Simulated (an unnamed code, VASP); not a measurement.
## La5O: VASP beside the unnamed code

```
CELL_PARAMETERS angstrom
-3.28407 3.28407 5.54588
3.28407 -3.28407 5.54588
3.28407 3.28407 -5.54588
ATOMIC_POSITIONS crystal
La 0.75000 0.25000 0.50000
La 0.25000 0.75000 0.50000
La 0.31398 0.31398 0.00000
La 0.68602 0.68602 0.00000
La 0.00000 0.00000 0.00000
O 0.50000 0.50000 0.00000
```

Alike in both runs: functional PBE; k mesh 8 × 8 × 8; occupations gaussian, width 0.1 eV; no spin polarisation.

The unnamed code relaxed the structure, and its values are those at the end. VASP's run is a single point on that final structure, the one shown.

```csv
,VASP,unnamed code
version,VASP 6.6.1,unnamed code
potentials or method,"VASP PAW PBE potentials, release 64 (La, O)","scalar-relativistic, plane waves, PAW"
plane-wave cutoff (eV),520,420
valence electrons in the cell,61,61
```

|  | VASP | unnamed code | unnamed code less VASP |
| --- | --- | --- | --- |
| gap on the k mesh at the Fermi level (eV) | none | none | - |
| pressure (GPa) | 0.0 | 0.0 | +0.01 |
| rms of the force components (eV/Å) | 0.008 | 0.001 | -0.0068 |

A gap of «none» marks a metal or a gap that the smearing closes.

Neither program's run includes spin-orbit coupling.

Time and hardware:

|  | VASP | unnamed code |
| --- | --- | --- |
| wall time | not given | 8.1 min |
| run on | 1 core | 1 thread |
| processor | Intel Xeon 8259CL | Intel Xeon at 2.5 GHz (Skylake/Cascade Lake) |
| launch command | `mpirun -np 1 vasp_std > vasp.out` | `dft run input.yaml --threads 1 --pin off --max-ram 2560MiB --backend cpu --events-out ev --progress --plain --runs-dir out` |

Each run was timed once on a shared host, so it is rough. The unnamed code's time covers its whole relaxation, of 4 steps. The unnamed code was a development build. These times show the scale of the cost.
